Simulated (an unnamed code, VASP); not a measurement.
## Two plane-wave programs on PbS2

```
Pb S
1.0
     0.00000    3.34519    3.34519
     3.34519    0.00000    3.34519
     3.34519    3.34519    0.00000
Pb S
1 2
Direct
  0.00000 0.00000 0.00000
  0.25000 0.25000 0.25000
  0.75000 0.75000 0.75000
```

Alike in both runs: task single point; functional PBE; k mesh 10 × 10 × 10; occupations gaussian, width 0.05 eV; no spin polarisation.

|  | VASP | unnamed code |
| --- | --- | --- |
| version | VASP 6.6.1 | unnamed code |
| potentials or method | VASP PAW PBE potentials, release 64 (Pb_d, S) | scalar-relativistic, plane waves, PAW |
| plane-wave cutoff (eV) | 500 | 420 |
| valence electrons in the cell | 26 | 26 |

```csv
,VASP,unnamed code,unnamed code less VASP
gap on the k mesh at the Fermi level (eV),none,none,-
pressure (GPa),2.0,2.0,+0.04
```

A gap of «none» marks a metal or a gap that the smearing closes. With one functional, cell and mesh, what is left measures potentials, basis and numerics.

Spin-orbit coupling is off throughout.

Run times:

|  | VASP | unnamed code |
| --- | --- | --- |
| wall time | not given | 1.2 s |
| run on | 1 core | 2 threads |
| processor | Intel Xeon 8259CL | Intel Xeon Platinum 8488C (Sapphire Rapids) |
| launch command | `mpirun -np 1 vasp_std > vasp.out` | `dft run input.yaml --threads 2 --pin off --max-ram 2662MiB --backend cpu --events-out ev --progress --plain --runs-dir out` |

Each run was timed once on a host shared with other jobs, which can slow it. A time includes anything else that the run computed. The unnamed code was a development build.
